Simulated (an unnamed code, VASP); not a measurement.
## ZnS: VASP beside the unnamed code

File POSCAR:

```
ZnS
1.0
    0.0000000000      2.7250000000      2.7250000000
    2.7250000000      0.0000000000      2.7250000000
    2.7250000000      2.7250000000      0.0000000000
Zn S
1 1
Direct
    0.0063561498      0.0063561498      0.0063561498
    0.2500000000      0.2500000000      0.2500000000
```

File INCAR.step1:

```
SYSTEM = ZnS
ALGO = Normal
EDIFF = 1E-5
ENCUT = 520
GGA = PE
ISIF = 2
ISMEAR = -1
LASPH = .TRUE.
LCHARG = .FALSE.
LREAL = .FALSE.
LWAVE = .TRUE.
NBANDS = 16
NELM = 80
PREC = Accurate
SIGMA = 0.05
```

The input INCAR.step2:

```
SYSTEM = ZnS
ALGO = Normal
EDIFF = 1E-6
ENCUT = 520
GGA = PE
HFSCREEN = 0.2079
ISIF = 2
ISMEAR = -1
ISTART = 1
LASPH = .TRUE.
LCHARG = .FALSE.
LHFCALC = .TRUE.
LREAL = .FALSE.
LWAVE = .FALSE.
NBANDS = 16
NELM = 80
PREC = Accurate
PRECFOCK = Normal
SIGMA = 0.05
```

The input KPOINTS:

```
k-points
0
G
  4 4 4
  0 0 0
```

Input for the unnamed code:

```yaml
crystal:
  lattice:
    - [0.0, 2.725, 2.725]
    - [2.725, 0.0, 2.725]
    - [2.725, 2.725, 0.0]
  atoms:
    - { symbol: Zn, position: [0.0063561498, 0.0063561498, 0.0063561498] }
    - { symbol: S, position: [0.25, 0.25, 0.25] }
kpoints:
  mp_grid: { grid: [4, 4, 4] }
hamiltonian:
  xc: hse06
  pseudopotentials: { kind: paw }
scf:
  occupations: { method: fermi_dirac, width: 0.05 }
output:
  forces: true
  stress: true
  eigenvalues: true
basis:
  ecutwfc: 480
```

Alike in both runs: task single point; functional HSE06; k mesh 4 × 4 × 4; occupations fermi-dirac, width 0.05 eV; no spin polarisation.

```csv
,VASP,unnamed code
version,VASP 6.6.1,unnamed-code development build
potentials or method,"VASP PAW PBE potentials, release 64 (Zn, S), cutoff 520 eV","plane waves, PAW datasets (generated soft set 1)"
valence electrons in the cell,18,18
```

|  | VASP | unnamed code | unnamed code less VASP |
| --- | --- | --- | --- |
| gap on the k mesh at the Fermi level (eV) | 3.19 | 3.19 | +0.010 |
| rms of the force components (eV/Å) | 0.220 | 0.220 | +0.0004 |

Atom by atom the forces differ by 0.000 eV/Å (rms over components). The unnamed code's warnings: stress exchange threshold loose, stress scf threshold loose.

The k mesh is coarse, so the values compare programs but aren't converged.

Command: `mpirun -np 1 vasp_std > vasp.out`.
